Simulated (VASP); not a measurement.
Runs of VASP 6.6.1 on SiSO. The structure is that of space group P3m1 (No. 156), or close to it. The cells are those of the table. 

```tsv
level	potentials or basis	cell	gap on the mesh (eV)	largest force (eV/Å)
PBE	VASP PAW PBE potentials, release 64 (Si, O, S)	a = 2.953, b = 2.953, c = 28.749 Å, angles 90.0, 90.0, 120.0°, 3 atoms	none	0.07
r2SCAN	VASP PAW PBE potentials, release 64 (Si, O, S)	a = 2.934, b = 2.934, c = 28.749 Å, angles 90.0, 90.0, 120.0°, 3 atoms	0.21	0.07
LDA	VASP PAW LDA potentials, release 64 (Si, O, S)	a = 2.934, b = 2.934, c = 28.749 Å, angles 90.0, 90.0, 120.0°, 3 atoms	none	(a)
PBEsol	VASP PAW PBE potentials, release 64 (Si, O, S)	a = 2.924, b = 2.924, c = 28.749 Å, angles 90.0, 90.0, 120.0°, 3 atoms	none	0.05
```

Alike in all rows: task single point; no spin polarisation; k mesh 12 × 12 × 1; cutoff (eV) 520; smearing fermi-dirac 0.02 eV.

Question: Fill in the values left out.

Answer: (a) 0.29.

Caveats: the PAW data sets were made with another functional, which shifts forces and pressure a little (some runs).

A k mesh can miss the band edges.

A gap of «none» marks levels without a gap at the run's occupations.

Wall times with 3 atoms in the input: PBE single point, 47 s; LDA single point, 56 s; PBEsol single point, 60 s; r2SCAN single point, 2.4 min. They ran on one MPI rank of Intel Xeon 6975P-C (Granite Rapids). Launch command: `mpirun -np 1 vasp_std > vasp.out`. The times give a sense of scale, and aren't a controlled comparison. The hosts were shared with other jobs.
